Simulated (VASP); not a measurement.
Here is a VASP 6.6.1 calculation.

Contents of INCAR:

```
SYSTEM = ZnO
PREC     = Accurate       ! precision mode
ENCUT    = 600            ! plane-wave cutoff, eV
EDIFF    = 1E-6           ! SCF threshold, eV
ISMEAR   = -1             ! smearing method
SIGMA    = 5E-4           ! smearing width, eV
LREAL    = .FALSE.        ! projectors in reciprocal space
LASPH    = .TRUE.         ! aspherical terms in the spheres
NELM     = 120            ! most SCF steps
ALGO     = Normal         ! electronic algorithm
ISIF     = 2              ! what is computed and relaxed
LWAVE    = .FALSE.        ! write WAVECAR
LCHARG   = .FALSE.        ! write CHGCAR
GGA      = PE             ! functional
NBANDS   = 26             ! bands
GGA_COMPAT= .FALSE.
```

Contents of KPOINTS:

```
regular mesh
0
G
  8 8 4
  0 0 0
```

File POSCAR:

```
ZnO
1.0
    3.2199992200      0.0000000000      0.0000000000
   -1.6099996100      2.7886011300      0.0000000000
    0.0000000000      0.0000000000      5.2000000000
Zn O
2 2
Direct
    0.3333333300      0.6666666700      0.0000000000
    0.6666666700      0.3333333300      0.5000000000
    0.3333333300      0.6666666700      0.3750000000
    0.6666666700      0.3333333300      0.8750000000
```

Potentials or basis: VASP PAW PBE potentials, release 64 (Zn, O).

The run is started by

```bash
$ cat potpaw_PBE.64/Zn/POTCAR potpaw_PBE.64/O/POTCAR > POTCAR
$ mpirun -np 1 vasp_std > vasp.out
```

Question: What does it give for the band gap on the k mesh?

Answer: 0.81 eV.

Question: What does it give for the largest force?

Answer: 0.158 eV/Å.

Stress tensor (GPa, compression positive):
```
 8.17  0.00  0.00
 0.00  8.17  0.00
 0.00  0.00 10.40
```

Caveat: the cell stands under pressure. A hybrid or GW would open this gap; PBE tends to underestimate it.

The PBE single point behind this (4 atoms in its input) took 63 s of wall time on one MPI rank of AMD EPYC (Zen 3). The host was shared with other jobs, which can slow a run.
